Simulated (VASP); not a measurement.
Here is a VASP 6.6.1 calculation.

Contents of POSCAR:

```
Ni
1.0
   -1.3204928376      1.3204928376      1.3204928376
    1.3204928376     -1.3204928376      1.3204928376
    1.3204928376      1.3204928376     -1.3204928376
Ni
1
Direct
    0.0000000000      0.0000000000      0.0000000000
```

The input INCAR.step1:

```
PREC     = Accurate       # precision mode
ENCUT    = 520            # plane-wave cutoff, eV
ISMEAR   = -1             # smearing method
SIGMA    = 0.1            # smearing width, eV
LREAL    = False          # projectors in reciprocal space
LASPH    = True           # aspherical terms in the spheres
NELM     = 80             # most SCF steps
NBANDS   = 11             # bands
GGA      = PE             # functional
ALGO     = Normal         # electronic algorithm
EDIFF    = 1E-4           # SCF threshold, eV
LWAVE    = True           # write WAVECAR
LCHARG   = False          # write CHGCAR
```

INCAR.step2

```
PREC     = Accurate       # precision mode
ENCUT    = 520            # plane-wave cutoff, eV
EDIFF    = 1E-6           # SCF threshold, eV
ISMEAR   = -1             # smearing method
SIGMA    = 0.1            # smearing width, eV
LREAL    = False          # projectors in reciprocal space
LASPH    = True           # aspherical terms in the spheres
NELM     = 80             # most SCF steps
ALGO     = Normal         # electronic algorithm
ISIF     = 2              # what is computed and relaxed
LWAVE    = False          # write WAVECAR
LCHARG   = True           # write CHGCAR
METAGGA  = R2SCAN         # meta-GGA
LMIXTAU  = True         
LELF     = True           # ELF
LVHAR    = True         
NBANDS   = 11             # bands
ISTART   = 1
```

File KPOINTS:

```
Automatic mesh
0
Gamma
  18 18 18
```

Potentials or basis: VASP PAW PBE potentials, release 64 (Ni).

The run is started by

```bash
$ cat potpaw_PBE.64/Ni/POTCAR > POTCAR
$ cp INCAR.step1 INCAR
$ mpirun -np 1 vasp_std > vasp.out
$ cp INCAR.step2 INCAR
$ mpirun -np 1 vasp_std > vasp.out
```

Predict the pressure.

39.4 GPa.

Predict the band gap on the k mesh.

zero (band 5 reaches 12.07 eV, above the bottom of band 6 at 10.63 eV).

Caveat: the PAW data sets were made with another functional, which shifts forces and pressure a little; the run has no spin polarisation. Spin polarisation is off, so any magnetic state and its effect on volume and gap are missing.

The r2SCAN single point behind this took 1.7 min of wall time on one MPI rank of AMD EPYC 7R43 (Zen 3). The host was shared with other jobs, which can slow a run.
